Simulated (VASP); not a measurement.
Wanted: the native input for a VASP 6.6.1 run.

```yaml
Task: single point
Functional: PBE
Dispersion: D3(BJ)
Potentials_or_basis: VASP PAW PBE potentials, release 64 (Sb, Ga_d, O, C)
Cutoff: 520 eV
k_mesh: 6 × 6 × 1
Occupations: gaussian, width 0.1 eV
Spin: no spin polarisation
Dipole_correction: yes
Further_INCAR_settings: ALGO = Normal; EDIFF = 1e-06; NBANDS = 32
```

The structure of Ga2Sb2CO lies in POSCAR:

```
Ga2Sb2CO
1.0
    4.3343814647      0.0000000000      0.0000000000
   -2.1671907324      3.7536844581      0.0000000000
    0.0000000000      0.0000000000     23.6197422994
Sb Ga O C
2 2 1 1
Direct
    0.0000000000      0.0000000000      0.1693498578
    0.3333333333      0.6666666667      0.3259656336
    0.3333333333      0.6666666667      0.2068080104
    0.6666666667      0.3333333333      0.3585874135
    0.8888888889      0.4444444444      0.5025347927
    0.8888888889      0.4444444444      0.5512228768
```

These files were run (other wordings do the same):

INCAR

```
SYSTEM = Ga2Sb2CO
PREC = Accurate
ENCUT = 520
EDIFF = 1E-6
ISMEAR = 0
SIGMA = 0.1
LREAL = .FALSE.
LASPH = .TRUE.
NELM = 80
ALGO = Normal
ISIF = 2
LWAVE = .FALSE.
LCHARG = .FALSE.
LDIPOL = .TRUE.
IDIPOL = 3
DIPOL = 0.5 0.5 0.352
GGA = PE
IVDW = 12
NBANDS = 32
```

KPOINTS

```
Automatic mesh
0
G
  6 6 1
  0 0 0
```

Potentials or basis: VASP PAW PBE potentials, release 64 (Sb, Ga_d, O, C).

Run with:

```console
$ cat potpaw_PBE.64/Sb/POTCAR potpaw_PBE.64/Ga_d/POTCAR potpaw_PBE.64/O/POTCAR potpaw_PBE.64/C/POTCAR > POTCAR
$ mpirun -np 1 vasp_std > vasp.out
```

It gave:

| Property | Result |
| --- | --- |
| Largest force | 0.705 eV/Å |
| Band gap on the k mesh | 0.05 eV (least direct gap 0.12 eV) |
| Dispersion energy per atom | -0.164 eV |

Caveat: spin-orbit coupling is left out, which moves the levels of the heavy elements.

It took 2.3 min on 1 thread of Intel(R) Xeon(R) 6975P-C (Granite Rapids), with other jobs on the host, peak memory 0.55 GiB.
